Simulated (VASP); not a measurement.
# TiTe2 in VASP: further runs

TiTe2 is run at these levels: PBE+D3(BJ); tasks: single point.

All numbers are computed with VASP 6.6.1; they aren't measurements. Logs are shortened: lines on timing, memory, paths and dates and some standing lists are left out, and cuts for length are marked.

### Step 1. The cell of the first run

The cell holds a slab with vacuum, 3 atoms: a = 3.392 Å, b = 3.392 Å, c = 32.000 Å, α = 90.00°, β = 90.00°, γ = 120.00°.

### Step 2. Single point, PBE+D3(BJ)

INCAR reads:

```
ALGO = Normal ; DIPOL = 0.5 0.5 0.500
EDIFF = 1E-6 ; ENCUT = 400
GGA = PE ; GGA_COMPAT = F
IDIPOL = 3 ; ISIF = 2
ISMEAR = 0 ; IVDW = 12
LASPH = T ; LCHARG = F
LDIPOL = T ; LREAL = F
LWAVE = F ; NBANDS = 19
NELM = 120 ; NELMDL = -8
PREC = Accurate ; SIGMA = 0.01
```

KPOINTS reads:

```
k-points
0
Gamma
  12 12 1
```

POSCAR reads:

```
TiTe2
1.0
    3.3920000000      0.0000000000      0.0000000000
   -1.6960000000      2.9375581697      0.0000000000
    0.0000000000      0.0000000000     32.0000000000
Ti Te
1 2
Direct
    0.0000000000      0.0000000000      0.5000000000
    0.3333333333      0.6666666667      0.5540625000
    0.3333333333      0.6666666667      0.4459375000
```

Potentials or basis: VASP PAW PBE potentials, release 64 (Ti_sv, Te).

Run with:

```
$ cat potpaw_PBE.64/Ti_sv/POTCAR potpaw_PBE.64/Te/POTCAR > POTCAR
$ mpirun -np 1 vasp_std > vasp.out
```

OUTCAR:

```text
EDIFF = 1E-6
   ENCUT = 400
   GGA = PE
   ISIF = 2
   ISMEAR = 0
   IVDW = 12
   LASPH = T
   LREAL = F
   NELM = 120
   NELMDL = -8
   PREC = Accurate
 IVDW          = 12

 ion  position               nearest neighbor table
   1  0.000  0.000  0.500-   2 2.61   3 2.61   2 2.61   3 2.61   2 2.61   3 2.61
   2  0.333  0.667  0.554-   1 2.61   1 2.61   1 2.61   3 3.46
   3  0.333  0.667  0.446-   1 2.61   1 2.61   1 2.61   2 3.46

  LATTYP: Found a hexagonal cell.
 ALAT       =     3.3920000000
 C/A-ratio  =     9.4339622642

  Lattice vectors:

 A1 = (   3.3920000000,   0.0000000000,   0.0000000000)
 A2 = (  -1.6960000000,   2.9375581697,   0.0000000000)
 A3 = (   0.0000000000,   0.0000000000,  32.0000000000)

Analysis of symmetry for initial positions (statically):
=====================================================================
 Subroutine PRICEL returns:
 Original cell was already a primitive cell.

 Routine SETGRP: Setting up the symmetry group for a
 hexagonal supercell.

 Subroutine GETGRP returns: Found 12 space group operations
 (whereof 12 operations were pure point group operations)
 out of a pool of 24 trial point group operations.

The static configuration has the point symmetry D_3h.

Analysis of symmetry for dynamics (positions and initial velocities):
=====================================================================
 Subroutine PRICEL returns:
 Original cell was already a primitive cell.

 Routine SETGRP: Setting up the symmetry group for a
 hexagonal supercell.

 Subroutine GETGRP returns: Found 12 space group operations
 (whereof 12 operations were pure point group operations)
 out of a pool of 24 trial point group operations.

The dynamic configuration has the point symmetry D_3h.

 Subroutine INISYM returns: Found 12 space group operations
 (whereof 12 operations are pure point group operations),
 and found     1 'primitive' translations

----------------------------------------------------------------------------------------

                                     Primitive cell

  volume of cell :     318.8543

  direct lattice vectors                    reciprocal lattice vectors
     3.392000000  0.000000000  0.000000000     0.294811321  0.170209395  0.000000000
    -1.696000000  2.937558170  0.000000000     0.000000000  0.340418791  0.000000000
     0.000000000  0.000000000 32.000000000     0.000000000  0.000000000  0.031250000

  length of vectors
     3.392000000  3.392000000 32.000000000     0.340418791  0.340418791  0.031250000

  position of ions in fractional coordinates (direct lattice)
     0.000000000  0.000000000  0.500000000
     0.333333333  0.666666667  0.554062500
     0.333333333  0.666666667  0.445937500

  ion indices of the primitive-cell ions
   primitive index   ion index
                 1           1
                 2           2
                 3           3

----------------------------------------------------------------------------------------

 KPOINTS: k-points

Automatic generation of k-mesh.
 Grid dimensions read from file:
 generate k-points for:   12   12    1

 Generating k-lattice:

  Cartesian coordinates                     Fractional coordinates (reciprocal lattice)
     0.024567610  0.014184116  0.000000000     0.083333333 -0.000000000  0.000000000
     0.000000000  0.028368233  0.000000000     0.000000000  0.083333333  0.000000000
     0.000000000  0.000000000  0.031250000     0.000000000  0.000000000  1.000000000

  Length of vectors
     0.028368233  0.028368233  0.031250000

  Shift w.r.t. Gamma in fractional coordinates (k-lattice)
     0.000000000  0.000000000  0.000000000

 Subroutine IBZKPT returns following result:
 ===========================================

 Found     19 irreducible k-points:

 Following reciprocal coordinates:
            Coordinates               Weight
  0.000000  0.000000  0.000000      1.000000
  0.083333  0.000000  0.000000      6.000000
  0.166667  0.000000  0.000000      6.000000
  0.250000  0.000000  0.000000      6.000000
  0.333333  0.000000  0.000000      6.000000
  0.416667  0.000000  0.000000      6.000000
[... 11 lines left out ...]
  0.333333  0.250000  0.000000     12.000000
  0.333333  0.333333  0.000000      2.000000
   k-points           NKPTS =     19   k-points in BZ     NKDIM =     19   number of bands    NBANDS=     19
   number of dos      NEDOS =    301   number of ions     NIONS =      3
   total plane-waves  NPLWV = 120960
   dimension x,y,z NGX =    24 NGY =   24 NGZ =  210
   dimension x,y,z NGXF=    48 NGYF=   48 NGZF=  420
   ions per type =               1   2
   NGX,Y,Z   is equivalent  to a cutoff of  11.76, 11.76, 10.91 a.u.
   NGXF,Y,Z  is equivalent  to a cutoff of  23.53, 23.53, 21.82 a.u.
 SYSTEM =  unknown system
   PREC   = accura    normal or accurate (medium, high low for compatibility)
   ISTART =      0    job   : 0-new  1-cont  2-samecut
   ICHARG =      2    charge: 1-file 2-atom 10-const
   ISPIN  =      1    spin polarized calculation?
   LNONCOLLINEAR =      F non collinear calculations
   LSORBIT =      F    spin-orbit coupling
   LASPH  =      T    aspherical Exc in radial PAW
   ENCUT  =  400.0 eV  29.40 Ry    5.42 a.u.   5.53  5.53 52.18*2*pi/ulx,y,z
   NELM   =    120;   NELMIN=  2; NELMDL= -8     # of ELM steps
   EDIFF  = 0.1E-05   stopping-criterion for ELM
   LREAL  =      F    real-space projection
   EDIFFG = 0.1E-04   stopping-criterion for IOM
   NSW    =      0    number of steps for IOM
   IBRION =     -1    ionic relax: 0-MD 1-quasi-New 2-CG
   NFREE  =      0    steps in history (QN), initial steepest desc. (CG)
   ISIF   =      2    stress and relaxation
   ISYM   =      2    0-nonsym 1-usesym 2-fastsym
   POTIM  = 0.5000    time-step for ionic-motion
   TEBEG  =    0.0;   TEEND  =   0.0 temperature during run
   PSTRESS=    0.0 pullay stress
   NELECT =      24.0000    total number of electrons
   NUPDOWN=      -1.0000    fix difference up-down
   EMIN   =  10.00;   EMAX   =-10.00  energy-range for DOS
   EFERMI =   0.00;   METHOD = LEGACY
   ISMEAR =     0;   SIGMA  =   0.01  broadening in eV -4-tet -1-fermi 0-gaus
   EFERMI_NEDOS =   21; number of points for ismear=-14 and -15
   IALGO  =     38    algorithm
   IMIX   =      4    mixing-type and parameters
     AMIX     =   0.40;   BMIX     =  1.00
     AMIX_MAG =   1.60;   BMIX_MAG =  1.00
  volume/ion in A,a.u.               =     106.28       717.25
  Fermi-wavevector in a.u.,A,eV,Ry     =   0.691217  1.306211  6.500606  0.477781
  Thomas-Fermi vector in A             =   1.772806
   LORBIT       =      0    0 simple, 1 ext, 2 COOP (PROOUT), +10 PAW based schemes
   GGA     = PE    functional components
   LHFCALC =     F    Hartree Fock is set to
   AEXX    =    0.0000 exact exchange contribution
   IVDW    =    12    specifies the selected vdW correction
   LEPSILON=     F    determine dielectric tensor
   LRPA    =     F    only Hartree local field effects (RPA)
 non-spin polarized calculation
 Gauss-broadening in eV      SIGMA  =   0.01
  energy-cutoff  :      400.00
  volume of cell :      318.85
 maximum number of plane-waves:      5901
 NGX is ok and might be reduce to    24
   NGX = 11   NGY = 11   NGZ =105

 dipolmoment           0.000000      0.000000      0.000000 electrons x Angstroem

 number of electron      23.9999991 magnetization

 dipolmoment           0.000000      0.000000     -0.000000 electrons x Angstroem

 Free energy of the ion-electron system (eV)
  ---------------------------------------------------
  ext. energy  EPLUGINS =         0.00000000
  ---------------------------------------------------
  free energy    TOTEN  =       -14.95821750 eV

  energy without entropy =      -14.95810877  energy(sigma->0) =      -14.95816313

 E-fermi :  -2.0054     XC(G=0):  -2.6358

 val. band max:       -2.0084797882   @ k =   0.5000   0.0000   0.0000
 cond. band min:      -1.9416598904   @ k =   0.0833   0.0000   0.0000
 fundamental gap:      0.0668198978
 Fermi energy:        -2.0053983712

 k-point     1 :       0.0000    0.0000    0.0000
  band No.  band energies     occupation
      1     -58.5369      2.00000
      2     -34.8856      2.00000
      3     -34.8279      2.00000
      4     -34.8279      2.00000
      5     -15.1689      2.00000
      6     -14.1067      2.00000
[... 11 lines left out ...]
     18       2.2728      0.00000
     19       2.4729      0.00000

 k-point     2 :       0.0833    0.0000    0.0000
  band No.  band energies     occupation
      1     -58.5359      2.00000
      2     -34.8830      2.00000
      3     -34.8380      2.00000
      4     -34.8302      2.00000
      5     -15.0587      2.00000
      6     -14.0198      2.00000
[... 11 lines left out ...]
     18       2.4378      0.00000
     19       2.6020      0.00000

 k-point     3 :       0.1667    0.0000    0.0000
  band No.  band energies     occupation
      1     -58.5331      2.00000
      2     -34.8760      2.00000
      3     -34.8653      2.00000
      4     -34.8362      2.00000
      5     -14.7362      2.00000
      6     -13.7651      2.00000
[... 11 lines left out ...]
     18       2.7454      0.00000
     19       2.9727      0.00000

 k-point     4 :       0.2500    0.0000    0.0000
  band No.  band energies     occupation
      1     -58.5294      2.00000
      2     -34.9023      2.00000
      3     -34.8664      2.00000
      4     -34.8444      2.00000
      5     -14.2296      2.00000
      6     -13.3639      2.00000
[... 297 lines left out ...]
     18       3.6239      0.00000
     19       4.4554      0.00000

 k-point    18 :       0.3333    0.2500    0.0000
  band No.  band energies     occupation
      1     -58.5205      2.00000
      2     -34.9506      2.00000
      3     -34.9025      2.00000
      4     -34.8436      2.00000
      5     -12.4747      2.00000
      6     -11.9732      2.00000
[... 11 lines left out ...]
     18       2.9251      0.00000
     19       4.0829      0.00000

 k-point    19 :       0.3333    0.3333    0.0000
  band No.  band energies     occupation
      1     -58.5200      2.00000
      2     -34.9413      2.00000
      3     -34.9179      2.00000
      4     -34.8423      2.00000
      5     -12.3451      2.00000
      6     -11.8664      2.00000
[... 11 lines left out ...]
     18       2.9547      0.00000
     19       3.4604      0.00000

------------------------ aborting loop because EDIFF is reached ----------------------------------------

 vacuum level on the upper side and lower side of the slab       (xc-potential included)        -0.006        -0.006

 Edisp (eV)   -1.27750

 E8    (eV) :    -0.6237

  FORCE on cell =-STRESS in cart. coord.  units (eV):
  Direction    XX          YY          ZZ          XY          YZ          ZX
  --------------------------------------------------------------------------------------
  -------------------------------------------------------------------------------------
  Total       7.14214     7.14214     7.88682    -0.00000     0.00000     0.00000
  in kB      35.88778    35.88778    39.62967    -0.00000     0.00000     0.00000
  external pressure =       37.14 kB  Pullay stress =        0.00 kB

 VOLUME and BASIS-vectors are now :
 -----------------------------------------------------------------------------
  energy-cutoff  :      400.00
  volume of cell :      318.85
      direct lattice vectors                 reciprocal lattice vectors
     3.392000000  0.000000000  0.000000000     0.294811321  0.170209395  0.000000000
    -1.696000000  2.937558170  0.000000000     0.000000000  0.340418791  0.000000000
     0.000000000  0.000000000 32.000000000     0.000000000  0.000000000  0.031250000

 POSITION                                       TOTAL-FORCE (eV/Angst)
 -----------------------------------------------------------------------------------
      0.00000      0.00000     16.00000         0.000000     -0.000000      0.000000
     -0.00000      1.95837     17.73000        -0.000000      0.000000      2.307291
     -0.00000      1.95837     14.27000        -0.000000      0.000000     -2.307291
 -----------------------------------------------------------------------------------
    total drift:                                0.000000     -0.000000     -0.000000

  FREE ENERGIE OF THE ION-ELECTRON SYSTEM (eV)
  ---------------------------------------------------
  free  energy   TOTEN  =       -16.2357208826 eV

  energy  without entropy=      -16.2356121574  energy(sigma->0) =      -16.23566652

 vacuum level on the upper side and lower side of the slab         2.878         2.878
```

It took 2.7 min on 1 thread of Intel Xeon 8481C, shared host; peak memory 0.38 GiB.

Results:

```
Free energy                : -16.2357 eV
Largest force              : 2.307 eV/Å
Band gap on the k mesh     : zero (bands 12 and 13 overlap by 0.33 eV)
Dispersion energy per atom : -0.426 eV
```

Forces on the atoms (eV/Å):
```
Ti   0.000  0.000  0.000
Te   0.000  0.000  2.307
Te   0.000  0.000 -2.307
```

Levels at points of the mesh, in eV from the Fermi level:
| k point | band 9 | band 10 | band 11 | band 12 | band 13 | band 14 | band 15 | band 16 |
| --- | --- | --- | --- | --- | --- | --- | --- | --- |
| (0.00, 0.00, 0.00) | -0.67 | -0.67 | 0.23 | 0.23 | 0.42 | 3.87 | 3.87 | 4.16 |
| (0.50, 0.00, 0.00) | -3.07 | -1.48 | -1.15 | -0.27 | 0.00 | 2.30 | 2.54 | 3.81 |

Caveat: spin-orbit coupling is left out, which moves the levels of the heavy elements.

(Part 1 of 2 ends here.)

The gap in the log of VASP goes by the Fermi energy; the results here count the filled bands.